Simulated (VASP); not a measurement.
# CrCuO2 (R-3m) in VASP: notebook

Runs on CrCuO2. Level: PBE+U. Tasks: single point.

Program: VASP 6.6.1. These are calculated values, not measurements. Logs are shortened: lines on timing, memory, paths and dates and some standing lists are left out, and cuts for length are marked.

### Step 1. The cell of the first run

It takes space group R-3m (No. 166, trigonal). The conventional cell has a = 2.973 Å, b = 2.973 Å, c = 17.100 Å, α = 90.00°, β = 90.00°, γ = 120.00°. Cu (site symmetry -3m) has 2 O at 1.85 Å within 2.4 Å. Within 2.4 Å of O (site symmetry 3m) lie 1 Cu at 1.85 Å and 3 Cr at 1.99 Å. Within 2.6 Å of Cr (site symmetry -3m) lie 6 O at 1.99 Å.

### Step 2. Single point, PBE+U, collinear spin, ferromagnetic start

Contents of INCAR:

```
SYSTEM = CrCuO2
PREC = Accurate ; ENCUT = 600
EDIFF = 1E-6 ; ISMEAR = -1
SIGMA = 0.02 ; LREAL = .FALSE.
LASPH = .TRUE. ; NELM = 200
ALGO = Normal ; ISIF = 2
LWAVE = .FALSE. ; LCHARG = .FALSE.
ISPIN = 2 ; MAGMOM = 1 0 0 3
LORBIT = 11 ; LMAXMIX = 4
LDAU = .TRUE. ; LDAUTYPE = 2
LDAUL = 2 -1 2 ; LDAUU = 6.7 0 5.8
LDAUJ = 0 0 0 ; LDAUPRINT = 1
GGA = PE ; ISYM = 0
NBANDS = 30 ; GGA_COMPAT = .FALSE.
```

Contents of KPOINTS:

```
regular mesh
0
G
  8 8 8
  0 0 0
```

Contents of POSCAR:

```
CrCuO2
1.0
    1.4867000100      0.8583466500      5.7000000000
   -1.4867000100      0.8583466500      5.7000000000
    0.0000000000     -1.7166933100      5.7000000000
Cu O Cr
1 2 1
Direct
    0.0000000000      0.0000000000      0.0000000000
    0.1079200000      0.1079200000      0.1079200000
    0.8920800000      0.8920800000      0.8920800000
    0.5000000000      0.5000000000      0.5000000000
```

Potentials or basis: VASP PAW PBE potentials, release 64 (Cu, O, Cr_pv).

Command:

```
$ cat potpaw_PBE.64/Cu/POTCAR potpaw_PBE.64/O/POTCAR potpaw_PBE.64/Cr_pv/POTCAR > POTCAR
$ mpirun -np 1 vasp_std > vasp.out
```

OUTCAR:

```text
SYSTEM = CrCuO2
   PREC = Accurate
   ENCUT = 600
   EDIFF = 1E-6
   ISMEAR = -1
   LREAL = .FALSE.
   LASPH = .TRUE.
   NELM = 200
   ISIF = 2
   ISPIN = 2
   LORBIT = 11
   GGA = PE
   ISYM = 0

 ion  position               nearest neighbor table
   1  0.000  0.000  0.000-   2 1.85   3 1.85
   2  0.108  0.108  0.108-   1 1.85   4 1.99   4 1.99   4 1.99
   3  0.892  0.892  0.892-   1 1.85   4 1.99   4 1.99   4 1.99
   4  0.500  0.500  0.500-   2 1.99   2 1.99   3 1.99   3 1.99   2 1.99   3 1.99

IMPORTANT INFORMATION: All symmetrisations will be switched off!
NOSYMM: (Re-)initialisation of all symmetry stuff for point group C_1.

----------------------------------------------------------------------------------------

                                     Primitive cell

  volume of cell :      43.6428

  direct lattice vectors                    reciprocal lattice vectors
     1.486700010  0.858346650  5.700000000     0.336315327  0.194171744  0.058479532
    -1.486700010  0.858346650  5.700000000    -0.336315327  0.194171744  0.058479532
     0.000000000 -1.716693310  5.700000000     0.000000000 -0.388343488  0.058479532

  length of vectors
     5.952901468  5.952901468  5.952901471     0.392721939  0.392721939  0.392721938

  position of ions in fractional coordinates (direct lattice)
     0.000000000  0.000000000  0.000000000
     0.107920000  0.107920000  0.107920000
     0.892080000  0.892080000  0.892080000
     0.500000000  0.500000000  0.500000000

  ion indices of the primitive-cell ions
   primitive index   ion index
                 1           1
                 2           2
                 3           3
                 4           4

----------------------------------------------------------------------------------------

 KPOINTS: regular mesh

Automatic generation of k-mesh.
 Grid dimensions read from file:
 generate k-points for:    8    8    8

 Generating k-lattice:

  Cartesian coordinates                     Fractional coordinates (reciprocal lattice)
     0.042039416  0.024271468  0.007309942     0.125000000  0.000000000  0.000000000
    -0.042039416  0.024271468  0.007309942     0.000000000  0.125000000  0.000000000
     0.000000000 -0.048542936  0.007309941    -0.000000000 -0.000000000  0.125000000

  Length of vectors
     0.049090242  0.049090242  0.049090242

  Shift w.r.t. Gamma in fractional coordinates (k-lattice)
     0.000000000  0.000000000  0.000000000

 Subroutine IBZKPT returns following result:
 ===========================================

 Found    260 irreducible k-points:

 Following reciprocal coordinates:
            Coordinates               Weight
  0.000000  0.000000  0.000000      1.000000
  0.125000  0.000000  0.000000      2.000000
  0.000000  0.125000  0.000000      2.000000
  0.000000  0.000000  0.125000      2.000000
  0.250000  0.000000  0.000000      2.000000
  0.000000  0.250000  0.000000      2.000000
[... 16 lines left out ...]
  0.375000  0.125000  0.000000      2.000000
 -0.375000 -0.000000 -0.125000      2.000000
 [... further k-points ...]
   k-points           NKPTS =    260   k-points in BZ     NKDIM =    260   number of bands    NBANDS=     30
   number of dos      NEDOS =    301   number of ions     NIONS =      4
   total plane-waves  NPLWV = 110592
[... 73 lines left out ...]
  0.0000 -0.0000  0.0000  0.9724  0.0000
  0.0000  0.0000  0.0000  0.0000  0.9556

 occupancies and eigenvectors

  o =  0.8828  v =  0.0000  0.0000  0.0000  0.0000  0.0000 -0.0000  0.0000  1.0000 -0.0000 -0.0000      0.0000  0.0000  0.0000  0.0000  0.0000  0.0000  0.0000  0.0000  0.0000  0.0000
  o =  0.8838  v =  0.0000  0.0000  1.0000  0.0000 -0.0000  0.0000  0.0000  0.0000  0.0000  0.0000      0.0000  0.0000  0.0000  0.0000  0.0000  0.0000  0.0000  0.0000  0.0000  0.0000
  o =  0.9553  v = -0.6646 -0.0307  0.0000 -0.0274 -0.7461  0.0000  0.0000  0.0000  0.0000  0.0000      0.0000  0.0000  0.0000  0.0000  0.0000  0.0000  0.0000  0.0000  0.0000  0.0000
  o =  0.9553  v =  0.7461 -0.0274 -0.0000  0.0307 -0.6646  0.0000  0.0000  0.0000  0.0000  0.0000      0.0000  0.0000  0.0000  0.0000  0.0000  0.0000  0.0000  0.0000  0.0000  0.0000
  o =  0.9556  v =  0.0000  0.0000  0.0000  0.0000  0.0000 -0.3654 -0.0002  0.0000  0.0001  0.9308      0.0000  0.0000  0.0000  0.0000  0.0000  0.0000  0.0000  0.0000  0.0000  0.0000
  o =  0.9556  v =  0.0000  0.0000  0.0000  0.0000  0.0000  0.9308 -0.0001  0.0000 -0.0002  0.3654      0.0000  0.0000  0.0000  0.0000  0.0000  0.0000  0.0000  0.0000  0.0000  0.0000
  o =  0.9699  v =  0.0411  0.0566 -0.0000 -0.9975 -0.0023  0.0000  0.0000  0.0000  0.0000  0.0000      0.0000  0.0000  0.0000  0.0000  0.0000  0.0000  0.0000  0.0000  0.0000  0.0000
  o =  0.9699  v = -0.0023  0.9975 -0.0000  0.0566 -0.0411  0.0000  0.0000  0.0000  0.0000  0.0000      0.0000  0.0000  0.0000  0.0000  0.0000  0.0000  0.0000  0.0000  0.0000  0.0000
  o =  0.9724  v =  0.0000  0.0000  0.0000  0.0000  0.0000  0.0001  0.8655  0.0000  0.5010  0.0002      0.0000  0.0000  0.0000  0.0000  0.0000  0.0000  0.0000  0.0000  0.0000  0.0000
  o =  0.9724  v =  0.0000  0.0000  0.0000  0.0000  0.0000  0.0002 -0.5010  0.0000  0.8655 -0.0001      0.0000  0.0000  0.0000  0.0000  0.0000  0.0000  0.0000  0.0000  0.0000  0.0000

atom =   4  type =  3  l = 2

 onsite density matrix

spin component  1

  0.7199  0.0000  0.0000  0.3189 -0.0000
  0.0000  0.5442  0.0000  0.0000  0.3189
  0.0000  0.0000  0.9604 -0.0000 -0.0000
  0.3189  0.0000 -0.0000  0.5442 -0.0000
 -0.0000  0.3189 -0.0000 -0.0000  0.7199

spin component  2

  0.1112  0.0000  0.0000 -0.0796 -0.0000
  0.0000  0.1383  0.0000  0.0000 -0.0796
  0.0000  0.0000  0.0358 -0.0000 -0.0000
 -0.0796  0.0000 -0.0000  0.1383 -0.0000
 -0.0000 -0.0796 -0.0000 -0.0000  0.1112

 occupancies and eigenvectors

  o =  0.0358  v =  0.0000  0.0000  0.0000  0.0000  0.0000  0.0000 -0.0000  1.0000  0.0000 -0.0000      0.0000  0.0000  0.0000  0.0000  0.0000  0.0000  0.0000  0.0000  0.0000  0.0000
  o =  0.0440  v =  0.0000  0.0000  0.0000  0.0000  0.0000 -0.5466 -0.4508  0.0000 -0.4615 -0.5339      0.0000  0.0000  0.0000  0.0000  0.0000  0.0000  0.0000  0.0000  0.0000  0.0000
  o =  0.0440  v =  0.0000  0.0000  0.0000  0.0000  0.0000  0.5339 -0.4615 -0.0000  0.4508 -0.5466      0.0000  0.0000  0.0000  0.0000  0.0000  0.0000  0.0000  0.0000  0.0000  0.0000
  o =  0.2055  v =  0.0000  0.0000  0.0000  0.0000  0.0000  0.3521  0.6403  0.0000 -0.4170 -0.5406      0.0000  0.0000  0.0000  0.0000  0.0000  0.0000  0.0000  0.0000  0.0000  0.0000
  o =  0.2055  v =  0.0000  0.0000  0.0000  0.0000  0.0000 -0.5406  0.4170 -0.0000  0.6403 -0.3521      0.0000  0.0000  0.0000  0.0000  0.0000  0.0000  0.0000  0.0000  0.0000  0.0000
  o =  0.3012  v =  0.3870  0.6121 -0.0000 -0.5081 -0.4663  0.0000  0.0000  0.0000  0.0000  0.0000      0.0000  0.0000  0.0000  0.0000  0.0000  0.0000  0.0000  0.0000  0.0000  0.0000
  o =  0.3012  v =  0.4663 -0.5081 -0.0000 -0.6121  0.3870  0.0000  0.0000  0.0000  0.0000  0.0000      0.0000  0.0000  0.0000  0.0000  0.0000  0.0000  0.0000  0.0000  0.0000  0.0000
  o =  0.9604  v = -0.0000 -0.0000  1.0000 -0.0000 -0.0000  0.0000  0.0000  0.0000  0.0000  0.0000      0.0000  0.0000  0.0000  0.0000  0.0000  0.0000  0.0000  0.0000  0.0000  0.0000
  o =  0.9629  v = -0.6716  0.3248  0.0000 -0.5116  0.4263  0.0000  0.0000  0.0000  0.0000  0.0000      0.0000  0.0000  0.0000  0.0000  0.0000  0.0000  0.0000  0.0000  0.0000  0.0000
  o =  0.9629  v = -0.4263 -0.5116 -0.0000 -0.3248 -0.6716  0.0000  0.0000  0.0000  0.0000  0.0000      0.0000  0.0000  0.0000  0.0000  0.0000  0.0000  0.0000  0.0000  0.0000  0.0000

 number of electron      34.9999996 magnetization       3.0000204

 Free energy of the ion-electron system (eV)
  ---------------------------------------------------
  ext. energy  EPLUGINS =         0.00000000
  ---------------------------------------------------
  free energy    TOTEN  =       -23.79213039 eV

  energy without entropy =      -23.79213039  energy(sigma->0) =      -23.79213039

 E-fermi :   5.4965     XC(G=0): -11.5088

 val. band max:        4.9354697015   @ k =   0.3750   0.0000  -0.3750
 cond. band min:       7.4836039275   @ k =  -0.3750  -0.1250  -0.3750
 fundamental gap:      2.5481342260
 Fermi energy:         5.4964635304

 spin component 1

 k-point     1 :       0.0000    0.0000    0.0000
  band No.  band energies     occupation
      1     -39.0703      1.00000
      2     -39.0314      1.00000
      3     -39.0314      1.00000
      4     -14.1776      1.00000
      5     -12.5688      1.00000
      6      -2.7533      1.00000
[... 1529 lines left out ...]
     28      19.9123      0.00000
     29      21.3755      0.00000

 [... further k-points ...]

 [bands above 29 left out]

------------------------ aborting loop because EDIFF is reached ----------------------------------------

  FORCE on cell =-STRESS in cart. coord.  units (eV):
  Direction    XX          YY          ZZ          XY          YZ          ZX
  --------------------------------------------------------------------------------------
  -------------------------------------------------------------------------------------
  Total        3.4668831      3.4668834      1.8867025     -0.0000010     -0.0000001     -0.0000005
  in kB      127.2733886    127.2734018     69.2630880     -0.0000353     -0.0000024     -0.0000191
  external PRESSURE =     107.9366262 kB  Pullay stress =       0.0000000 kB

 VOLUME and BASIS-vectors are now :
 -----------------------------------------------------------------------------
  energy-cutoff  :      600.00
  volume of cell :       43.64
      direct lattice vectors                 reciprocal lattice vectors
     1.486700010  0.858346650  5.700000000     0.336315327  0.194171744  0.058479532
    -1.486700010  0.858346650  5.700000000    -0.336315327  0.194171744  0.058479532
     0.000000000 -1.716693310  5.700000000     0.000000000 -0.388343488  0.058479532

 POSITION                                       TOTAL-FORCE (eV/Angst)
 -----------------------------------------------------------------------------------
      0.00000      0.00000      0.00000        -0.000000     -0.000000      0.000000
      0.00000     -0.00000      1.84543         0.000001      0.000000     -0.745703
      0.00000     -0.00000     15.25457        -0.000001     -0.000000      0.745702
      0.00000     -0.00000      8.55000        -0.000000     -0.000000     -0.000000
 -----------------------------------------------------------------------------------
    total drift:                                0.000000      0.000000     -0.000000

  FREE ENERGIE OF THE ION-ELECTRON SYSTEM (eV)
  ---------------------------------------------------
  free  energy   TOTEN  =       -23.7921303923 eV

  energy  without entropy=      -23.7921303923  energy(sigma->0) =      -23.79213039

 total charge

# of ion       s       p       d       tot
------------------------------------------
    1        0.399   0.295   9.448  10.142
    2        1.548   3.534   0.000   5.082
    3        1.548   3.534   0.000   5.082
    4        0.312   6.366   3.992  10.671
--------------------------------------------------
tot          3.808  13.728  13.441  30.977

 magnetization (x)

# of ion       s       p       d       tot
------------------------------------------
    1        0.011   0.004  -0.005   0.010
    2       -0.003  -0.039   0.000  -0.043
    3       -0.003  -0.039   0.000  -0.043
    4        0.030   0.030   2.947   3.007
--------------------------------------------------
tot          0.034  -0.044   2.942   2.932
```

It took 18 min on 1 thread of Intel Xeon 6975P-C (Granite Rapids), shared host; peak memory 0.88 GiB.

Results:

| Quantity | Value |
| --- | --- |
| Free energy | -23.7921 eV |
| Pressure | 10.8 GPa |
| Largest force | 0.746 eV/Å |
| Band gap on the k mesh | 2.55 eV (least direct gap 3.10 eV) |
| Net moment | 3.00 μB per cell |
| Site moments | Cu +0.01; O -0.04; Cr +3.01 μB |
| Valence electrons inside the program's atomic spheres | Cu 10.14; O 5.08; Cr 10.67 |

Forces on the atoms (eV/Å):
```
Cu   0.000  0.000  0.000
O    0.000  0.000 -0.746
O    0.000  0.000  0.746
Cr   0.000  0.000  0.000
```

Stress tensor (GPa, compression positive):
```
12.73  0.00  0.00
 0.00 12.73  0.00
 0.00  0.00  6.93
```

Eigenvalues of the final occupation matrices:
| site | spin | trace | eigenvalues |
| --- | --- | --- | --- |
| site 1 d | 1 | 4.73 | 0.88 0.96 0.96 0.97 0.97 |
| site 1 d | 2 | 4.74 | 0.88 0.96 0.96 0.97 0.97 |
| site 4 d | 1 | 3.49 | 0.30 0.30 0.96 0.96 0.96 |
| site 4 d | 2 | 0.53 | 0.04 0.04 0.04 0.21 0.21 |

Caveat: the stress differs along the axes, from 7 to 13 GPa; an empty level that is flat over the whole mesh can mark a ghost state of the potentials, or a narrow d or f band.

### Step 3. Single point, PBE+U, collinear spin

Contents of INCAR:

```
SYSTEM = CrCuO2
PREC = Accurate
ENCUT = 600
EDIFF = 1E-6
ISMEAR = -1
SIGMA = 0.02
LREAL = .FALSE.
LASPH = .TRUE.
NELM = 200
ALGO = Normal
ISIF = 2
LWAVE = .FALSE.
LCHARG = .FALSE.
ISPIN = 2
MAGMOM = 0 -0.06 -0.06 2.77
LORBIT = 11
LMAXMIX = 4
LDAU = .TRUE.
LDAUTYPE = 2
LDAUL = 2 -1 2
LDAUU = 6.7 0 5.8
LDAUJ = 0 0 0
LDAUPRINT = 1
GGA = PE
ISYM = 0
NBANDS = 30
GGA_COMPAT = .FALSE.
```

KPOINTS is that of step 2.

POSCAR is that of step 2.

Potentials or basis: VASP PAW PBE potentials, release 64 (Cu, O, Cr_pv).

Command:

```
$ cat potpaw_PBE.64/Cu/POTCAR potpaw_PBE.64/O/POTCAR potpaw_PBE.64/Cr_pv/POTCAR > POTCAR
$ mpirun -np 1 vasp_std > vasp.out
```

It took 18 min on 1 thread of Intel Xeon 6975P-C (Granite Rapids), shared host; peak memory 0.88 GiB.

It converged, with:

| Quantity | Value |
| --- | --- |
| Free energy | -23.7921 eV |
| Pressure | 10.8 GPa |
| Largest force | 0.746 eV/Å |
| Band gap on the k mesh | 2.55 eV (least direct gap 3.10 eV) |
| Net moment | 3.00 μB per cell |
| Site moments | Cu +0.01; O -0.04; Cr +3.01 μB |
| Valence electrons inside the program's atomic spheres | Cu 10.14; O 5.08; Cr 10.67 |

Forces on the atoms (eV/Å):
```
Cu   0.000  0.000  0.000
O    0.000  0.000 -0.746
O    0.000  0.000  0.746
Cr   0.000  0.000  0.000
```

Stress tensor (GPa, compression positive):
```
12.73  0.00  0.00
 0.00 12.73  0.00
 0.00  0.00  6.93
```

Levels at points of the mesh, in eV from the valence-band top:
Spin up:
```csv
k point,band 15,band 16,band 17,band 18,band 19,band 20,band 21,band 22,band 23,band 24
"(0.00, 0.00, 0.00)",-2.04,-1.86,-1.86,-1.57,-1.57,2.99,4.26,4.26,5.62,7.80
"(0.50, 0.00, 0.00)",-2.01,-1.87,-1.73,-1.43,-0.15,3.67,4.10,4.33,5.62,6.97
"(0.00, 0.50, 0.00)",-2.01,-1.87,-1.73,-1.43,-0.15,3.67,4.10,4.33,5.62,6.97
"(0.00, 0.00, 0.50)",-2.01,-1.87,-1.73,-1.43,-0.15,3.67,4.10,4.33,5.62,6.97
"(0.50, 0.50, 0.00)",-2.67,-2.01,-1.81,-1.47,-0.04,3.65,4.23,4.26,5.62,7.82
"(0.50, 0.00, 0.50)",-2.67,-2.01,-1.81,-1.47,-0.04,3.65,4.23,4.26,5.62,7.82
"(0.00, 0.50, 0.50)",-2.67,-2.01,-1.81,-1.47,-0.04,3.65,4.23,4.26,5.62,7.82
"(0.50, 0.50, 0.50)",-2.60,-2.60,-1.41,-0.73,-0.73,4.12,4.12,4.24,5.61,6.30
```
Spin down:
| k point | band 13 | band 14 | band 15 | band 16 | band 17 | band 18 | band 19 | band 20 |
| --- | --- | --- | --- | --- | --- | --- | --- | --- |
| (0.00, 0.00, 0.00) | -1.94 | -1.94 | -1.64 | -1.64 | 2.79 | 4.80 | 4.80 | 5.62 |
| (0.50, 0.00, 0.00) | -2.01 | -1.71 | -1.43 | -0.13 | 3.42 | 4.93 | 5.57 | 5.86 |
| (0.00, 0.50, 0.00) | -2.01 | -1.71 | -1.43 | -0.13 | 3.42 | 4.93 | 5.57 | 5.86 |
| (0.00, 0.00, 0.50) | -2.01 | -1.71 | -1.43 | -0.13 | 3.42 | 4.93 | 5.57 | 5.86 |
| (0.50, 0.50, 0.00) | -2.16 | -2.01 | -1.72 | -0.30 | 4.26 | 4.36 | 5.49 | 5.63 |
| (0.50, 0.00, 0.50) | -2.16 | -2.01 | -1.72 | -0.30 | 4.26 | 4.36 | 5.49 | 5.63 |
| (0.00, 0.50, 0.50) | -2.16 | -2.01 | -1.72 | -0.30 | 4.26 | 4.36 | 5.49 | 5.63 |
| (0.50, 0.50, 0.50) | -2.60 | -2.60 | -0.78 | -0.78 | 4.25 | 4.79 | 4.79 | 5.37 |

Eigenvalues of the final occupation matrices:
```csv
site,spin,trace,eigenvalues
site 1 d,1,4.73,0.88 0.96 0.96 0.97 0.97
site 1 d,2,4.74,0.88 0.96 0.96 0.97 0.97
site 4 d,1,3.49,0.30 0.30 0.96 0.96 0.96
site 4 d,2,0.53,0.04 0.04 0.04 0.21 0.21
```

Caveat: the stress differs along the axes, from 7 to 13 GPa; an empty level that is flat over the whole mesh can mark a ghost state of the potentials, or a narrow d or f band.
